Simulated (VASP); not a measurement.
MgS3: relaxation of cell and atoms with PBE

The system is MgS3.

```xyz
4
Lattice="4.4274 0.0000 0.0000 -2.2137 3.8342 0.0000 0.0000 0.0000 5.0671" Properties=species:S:1:pos:R:3 pbc="T T T"
Mg    2.2137    1.2781    2.5335
S     0.0000    2.5561    0.0000
S     2.2137    1.2781    0.0000
S     0.0000    2.5561    2.5335
```

The cell was built from a structure type or drawn by symmetry, and may not be a known phase.

| Item | Value |
| --- | --- |
| Program | VASP 6.6.1 |
| Task | relaxation of cell and atoms |
| Functional | PBE |
| Potentials or basis | VASP PAW PBE potentials, release 64 (Mg, S) |
| Cutoff | 600 eV |
| k mesh | 12 × 12 × 10 |
| Occupations | gaussian, width 0.1 eV |
| Spin | no spin polarisation |
| Dipole correction | no |
| Further INCAR settings | ALGO = Normal; EDIFF = 1e-07; IBRION = 2; EDIFFG = -0.01; NSW = 100; ISIF = 3 |

```
Relaxed volume                        : 21.28 Å³/atom
Relaxed cell                          : a = 4.370 Å, b = 4.370 Å, c = 5.147 Å, α = 90.00°, β = 90.00°, γ = 120.00°
Space group after relaxing (to 0.1 Å) : P-6m2 (No. 187)
Energy gained by relaxing             : 5.0 meV/atom
Ionic steps                           : 5
Pressure after relaxing               : 0.0 GPa
Band gap on the k mesh                : zero (bands 10 and 11 overlap by 1.73 eV)
```

The path:
```tsv
step	energy change (eV)	largest force (eV/Å)	pressure (GPa)	volume (Å³)
1	0.0000	0.0000	-0.23	86.02
2	-0.0184	0.0000	-0.21	85.62
3	-0.0198	0.0000	-0.20	85.49
4	-0.0198	0.0000	-0.20	85.48
5	-0.0200	0.0000	0.03	85.12
```

Final structure:
```
Mg S
1.0
     4.37010    0.00000    0.00000
    -2.18505    3.78461    0.00000
     0.00000    0.00000    5.14668
Mg S
1 3
Direct
  0.66667 0.33333 0.50000
  0.33333 0.66667 0.00000
  0.66667 0.33333 0.00000
  0.33333 0.66667 0.50000
```

Levels at points of the mesh, in eV from the Fermi level:
| k point | band 6 | band 7 | band 8 | band 9 | band 10 | band 11 | band 12 | band 13 | band 14 |
| --- | --- | --- | --- | --- | --- | --- | --- | --- | --- |
| (0.00, 0.00, 0.00) | -4.88 | -2.17 | -2.17 | -2.09 | -0.14 | -0.14 | 1.96 | 3.37 | 6.02 |
| (0.50, 0.00, 0.00) | -4.43 | -3.31 | -2.88 | -2.33 | 0.80 | 2.11 | 3.41 | 3.43 | 5.14 |
| (0.00, 0.00, 0.50) | -4.00 | -2.63 | -2.63 | -1.88 | -1.24 | -0.23 | -0.23 | 4.00 | 4.93 |
| (0.50, 0.00, 0.50) | -3.44 | -3.00 | -2.30 | -1.63 | -1.51 | 0.85 | 2.10 | 3.69 | 5.30 |

It took 12 min on 1 thread of Intel Xeon 8259CL (shared host), peak memory 0.34 GiB.
